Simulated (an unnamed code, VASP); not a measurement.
**PtS2: VASP beside the unnamed code**

```xyz
3
Lattice="3.5526 0.0000 0.0000 -1.7763 3.0767 0.0000 0.0000 0.0000 5.1227" Properties=species:S:1:pos:R:3 pbc="T T T"
Pt    0.0000    0.0000    0.0000
S     0.0000    2.0511    1.2257
S     1.7763    1.0256    3.8971
```

Alike in both runs: task single point; functional r2SCAN; k mesh 12 × 12 × 6; no spin polarisation.

|  | VASP | unnamed code |
| --- | --- | --- |
| version | VASP 6.6.1 | unnamed code |
| potentials or method | VASP PAW PBE potentials, release 64 (Pt, S) | plane waves, PAW |
| plane-wave cutoff (eV) | 520 | 500 |
| occupations | gaussian, width 0.01 eV | fixed |
| valence electrons in the cell | 22 | 30 |

The unnamed code gave:

| Quantity | Value |
| --- | --- |
| gap on the k mesh at the Fermi level (eV) | 0.87 |
| pressure (GPa) | 1.3 |
| rms of the force components (eV/Å) | 0.021 |

Question: What did VASP give for the same quantities?

Answer: gap on the k mesh at the Fermi level (eV): 0.87; pressure (GPa): 1.2; rms of the force components (eV/Å): 0.023.

VASP's potentials were made for PBE, not for r2SCAN. Atom by atom the forces differ by 0.002 eV/Å (rms over components). VASP's potentials hold 22 valence electrons a cell and the unnamed code's 30, so a difference there can come from the potentials and not from the codes.

Neither program's run includes spin-orbit coupling.

How long it took:

|  | VASP | unnamed code |
| --- | --- | --- |
| wall time | not given | 11 s |
| run on | 1 core | 2 threads |
| processor | Intel Xeon 6975P-C (Granite Rapids) | not recorded |
| launch command | `mpirun -np 1 vasp_std > vasp.out` | `dft run input.yaml --threads 2 --pin off --max-ram 2211MiB --backend cpu --events-out ev --progress --plain --runs-dir out` |

Each run was timed once on a host shared with other jobs, which can slow it. A run may also have computed things that aren't shown. The unnamed code was a development build. These times show the scale of the cost.
